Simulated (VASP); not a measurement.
Set up this calculation in VASP 6.6.1, as the native input.

```
Task                   : single point
Functional             : PBE
Potentials or basis    : VASP PAW PBE potentials, release 64 (Si)
Cutoff                 : 500 eV
k mesh                 : 6 × 6 × 6
Occupations            : gaussian, width 0.05 eV
Spin                   : no spin polarisation
Dipole correction      : no
Further INCAR settings : ALGO = Normal; EDIFF = 1e-06; NBANDS = 11
```

The structure of Si lies in POSCAR:

```
Si
1.0
    0.0000000000      2.7278276326      2.7278276326
    2.7278276326      0.0000000000      2.7278276326
    2.7278276326      2.7278276326      0.0000000000
Si
2
Direct
    0.5000000000      0.5000000000      0.5000000000
    0.7500000000      0.7500000000      0.7500000000
```

One way to write it, as run:

INCAR

```
SYSTEM = Si
ALGO = Normal
EDIFF = 1E-6
ENCUT = 500
GGA = PE
GGA_COMPAT = .False.
ISIF = 2
ISMEAR = 0
LASPH = .True.
LCHARG = .True.
LELF = .True.
LREAL = .False.
LVHAR = .True.
LWAVE = .False.
NBANDS = 11
NELM = 120
PREC = Accurate
SIGMA = 0.05
```

KPOINTS

```
k-points
0
Gamma
  6 6 6
  0 0 0
```

Potentials or basis: VASP PAW PBE potentials, release 64 (Si).

The run is started by

```sh
$ cat potpaw_PBE.64/Si/POTCAR > POTCAR
$ mpirun -np 1 vasp_std > vasp.out
```

It gave:

- Pressure: 0.7 GPa
- Band gap on the k mesh: 0.73 eV (least direct gap 2.56 eV)

Run time: 6.6 s on 1 thread of Intel Xeon 8481C, with other jobs on the host, peak memory 0.14 GiB.
